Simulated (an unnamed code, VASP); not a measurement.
# One calculation of ZnS, two programs

```xyz
2
Lattice="0.0000 2.5943 2.5943 2.5943 0.0000 2.5943 2.5943 2.5943 0.0000" Properties=species:S:1:pos:R:3 pbc="T T T"
Zn    0.0000    0.0000    0.0000
S     1.2972    1.2972    1.2972
```

Change from the starting cell: volume scaled by 0.94, crystal datasets.

Alike in both runs: task single point; functional LDA; k mesh 12 × 12 × 12; occupations fermi-dirac, width 0.05 eV; no spin polarisation.

|  | VASP | unnamed code |
| --- | --- | --- |
| version | VASP 6.6.1 | unnamed code |
| potentials or method | VASP PAW LDA potentials, release 64 (Zn, S), cutoff 500 eV | all-electron PAW with datasets made for the crystal, scalar-relativistic |

The unnamed code gave:

```
gap on the k mesh at the Fermi level (eV) : 2.41
pressure (GPa)                            : 6.2
```

Task: Estimate VASP's values.

Result: gap on the k mesh at the Fermi level (eV): 2.45; pressure (GPa): 6.4.

LDA's correlation is that of Perdew and Zunger in VASP and of Perdew and Wang (1992) in the unnamed code. The unnamed code ran all-electron here, and VASP with PAW potentials.

Time and hardware:

- unnamed code: 16 s of wall time on 1 thread of an Arm Neoverse V1, started by `dft run input.yaml --threads 1 --pin off --max-ram 2048MiB --backend cpu --events-out ev --progress --plain --runs-dir out`.

Each time is that of a single run on a host shared with other jobs, which can slow it. A run may also have computed things that aren't shown. The unnamed code was a development build.
